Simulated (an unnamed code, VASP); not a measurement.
# One calculation of In5GaP6, two programs

The input INCAR:

```
SYSTEM = In5GaP6
ALGO = Normal ; EDIFF = 1E-7
EDIFFG = -0.01 ; ENCUT = 500
GGA = PE ; GGA_COMPAT = .FALSE.
IBRION = 2 ; ISIF = 3
ISMEAR = 0 ; KPAR = 4
LASPH = .TRUE. ; LCHARG = .FALSE.
LREAL = .FALSE. ; LWAVE = .FALSE.
NELM = 120 ; NELMIN = 4
NSW = 100 ; PREC = Accurate
SIGMA = 0.1
```

File KPOINTS:

```
k-points
0
G
  10 10 4
  0 0 0
```

POSCAR

```
In5GaP6
1.0
    3.9175822792      0.0000000000      0.0000000000
    0.0000000000      3.9175822792      0.0000000000
    0.0000000000      0.0000000000     16.1676694977
In Ga P
5 1 6
Direct
    0.0000000000      0.0000000000      0.8382303506
    0.0000000000      0.0000000000      0.1617696494
    0.5000000000      0.5000000000      0.3305469508
    0.0000000000      0.0000000000      0.5000000000
    0.5000000000      0.5000000000      0.6694530492
    0.5000000000      0.5000000000      0.0000000000
    0.0000000000      0.0000000000      0.0000000000
    0.5000000000      0.5000000000      0.1513751932
    0.0000000000      0.0000000000      0.3284854400
    0.5000000000      0.5000000000      0.5000000000
    0.0000000000      0.0000000000      0.6715145600
    0.5000000000      0.5000000000      0.8486248068
```

Input for the unnamed code:

```yaml
crystal:
  lattice:
    - [3.9175822792, 0.0, 0.0]
    - [0.0, 3.9175822792, 0.0]
    - [0.0, 0.0, 16.1676694977]
  atoms:
    - { symbol: In, position: [0.0, 0.0, 0.8382303506] }
    - { symbol: In, position: [0.0, 0.0, 0.1617696494] }
    - { symbol: In, position: [0.5, 0.5, 0.3305469508] }
    - { symbol: In, position: [0.0, 0.0, 0.5] }
    - { symbol: In, position: [0.5, 0.5, 0.6694530492] }
    - { symbol: Ga, position: [0.5, 0.5, 0.0] }
    - { symbol: P, position: [0.0, 0.0, 0.0] }
    - { symbol: P, position: [0.5, 0.5, 0.1513751932] }
    - { symbol: P, position: [0.0, 0.0, 0.32848544] }
    - { symbol: P, position: [0.5, 0.5, 0.5] }
    - { symbol: P, position: [0.0, 0.0, 0.67151456] }
    - { symbol: P, position: [0.5, 0.5, 0.8486248068] }
basis:
  ecutwfc: 420
kpoints:
  mp_grid: { grid: [10, 10, 4] }
hamiltonian:
  xc: pbe
scf:
  occupations: { method: gaussian, width: 0.1 }
output:
  forces: true
  stress: true
  eigenvalues: true
  write_density: true
  write_potential: true
  elf: true
  volumetric_format: npy
relax:
  adjacent_minimum: "off"
  f_tol: 0.01
  max_steps: 80
  cell: { stress_tol: 0.05 }
```

Alike in both runs: task relaxation of cell and atoms; functional PBE; k mesh 10 × 10 × 4; occupations gaussian, width 0.1 eV; no spin polarisation.

|  | VASP | unnamed code |
| --- | --- | --- |
| version | VASP 6.6.1 | unnamed code |
| potentials or method | VASP PAW PBE potentials, release 64 (In_d, Ga_d, P) | scalar-relativistic, plane waves, PAW |
| plane-wave cutoff (eV) | 500 | 420 |
| valence electrons in the cell | 108 | 108 |

|  | VASP | unnamed code | unnamed code less VASP |
| --- | --- | --- | --- |
| gap on the k mesh at the Fermi level, each at its own relaxed structure (eV) | none | none | - |
| relaxed volume (Å³/atom) | 20.70 | 20.68 | -0.014 |
| relaxed length of the cell vector where the two differ most in proportion (Å) | 16.475 | 16.464 | -0.0108 |

A gap of «none» marks a metal or a gap that the smearing closes.

Run times:

|  | unnamed code | VASP |
| --- | --- | --- |
| wall time | 261 s | not given |
| run on | 1 thread | 4 cores (one MPI rank each) |
| processor | Intel Xeon 6975P-C (Granite Rapids) | Intel Xeon 6975P-C (Granite Rapids) |
| launch command | `dft run input.yaml --threads 1 --pin off --max-ram 2560MiB --backend cpu --events-out ev --progress --plain --runs-dir out` | `mpirun -np 4 vasp_std > vasp.out` |

Each run was timed once on a shared host, so it is rough. The unnamed code's time covers its whole relaxation, of 7 steps. The unnamed code was a development build.
